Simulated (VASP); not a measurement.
Runs of VASP 6.6.1 on MgPd. The structure is that of space group Pm-3m (No. 221), or close to it. The cells are those of the table. 

| task | cell | cutoff (eV) | smearing | gap on the mesh (eV) | pressure (GPa) |
| --- | --- | --- | --- | --- | --- |
| electric field gradients | a = 3.160 Å, 2 atoms | 580 | fermi-dirac 0.05 eV | none | (a) |
| single point | a = 2.737 Å, 2 atoms | 660 | fermi-dirac 0.05 eV | none | 118.3 |
| single point | a = 2.422 Å, 2 atoms | 660 | fermi-dirac 0.05 eV | none | (b) |
| single point | a = 2.993 Å, 2 atoms | 660 | tetrahedron | none | 23.1 |
| single point | a = 3.160 Å, 2 atoms | 660 | fermi-dirac 0.05 eV | none | -0.5 |

Alike in all rows: level r2SCAN; potentials or basis VASP PAW PBE potentials, release 64 (Mg, Pd); no spin polarisation; k mesh 11 × 11 × 11.

**Question.** Fill in the values left out.

**Answer.** (a) -0.6; (b) 517.2.

Caveats: the PAW data sets were made with another functional, which shifts forces and pressure a little; the cell stands under pressure (at least some runs); tetrahedron occupations give inexact forces and stress in metals (at least some runs).

A k mesh can miss the band edges, and the runs leave out spin-orbit coupling on Pd.

A gap of «none» marks levels without a gap at the run's occupations.

Timing: 5 timed runs behind this (inputs of 2 atoms) took 20 to 55 s of wall time each (median 44 s), on one MPI rank of Intel Xeon 8481C. Launch command: `mpirun -np 1 vasp_std > vasp.out`. The hosts were shared with other jobs.
